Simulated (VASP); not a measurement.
Set up this calculation in VASP 6.6.1, as the native input.

* Task: single point
* Functional: PBE
* Potentials or basis: VASP PAW PBE potentials, release 64 (Zr_sv, S)
* Cutoff: 520 eV
* k mesh: 6 × 6 × 6
* Occupations: gaussian, width 0.1 eV
* Spin: collinear spin
* Starting moments: [1.0, 1.0, 1.0, 0.0, 0.0] μB
* Dipole correction: no
* Further INCAR settings: ALGO = Normal; EDIFF = 1e-06; NBANDS = 36

The structure of Zr3S2 lies in POSCAR:

```
Zr3S2
1.0
   -1.7875145863      1.7875145863      7.6341037386
    1.7875145863     -1.7875145863      7.6341037386
    1.7875145863      1.7875145863     -7.6341037386
Zr S
3 2
Direct
    0.6275244461      0.6275244461      0.0000000000
    0.3724755539      0.3724755539      0.0000000000
    0.0000000000      0.0000000000      0.0000000000
    0.1757547379      0.1757547379      0.0000000000
    0.8242452621      0.8242452621      0.0000000000
```

These files were run (other wordings do the same):

INCAR

```
  ALGO = Normal
  EDIFF = 1E-6
  ENCUT = 520
  GGA = PE
  ISIF = 2
  ISMEAR = 0
  ISPIN = 2
  LASPH = True
  LCHARG = False
  LMAXMIX = 4
  LORBIT = 11
  LREAL = False
  LWAVE = False
  MAGMOM = 1 1 1 0 0
  NBANDS = 36
  NELM = 150
  PREC = Accurate
  SIGMA = 0.1
```

KPOINTS

```
k-points
0
Gamma
  6 6 6
```

Potentials or basis: VASP PAW PBE potentials, release 64 (Zr_sv, S).

Run with:

```console
$ cat potpaw_PBE.64/Zr_sv/POTCAR potpaw_PBE.64/S/POTCAR > POTCAR
$ mpirun -np 1 vasp_std > vasp.out
```

It gave:

| Property | Result |
| --- | --- |
| Pressure | -0.3 GPa |
| Largest force | 0.040 eV/Å |
| Band gap on the k mesh | zero (filled and empty bands overlap) |
| Net moment | 0.00 μB per cell |
| Valence electrons inside the program's atomic spheres | Zr 9.78, 9.77 (each value once); S 3.77 |

It took 21 min on 1 thread of Oxide Virtual Turin-like Processor (shared host), peak memory 0.65 GiB.
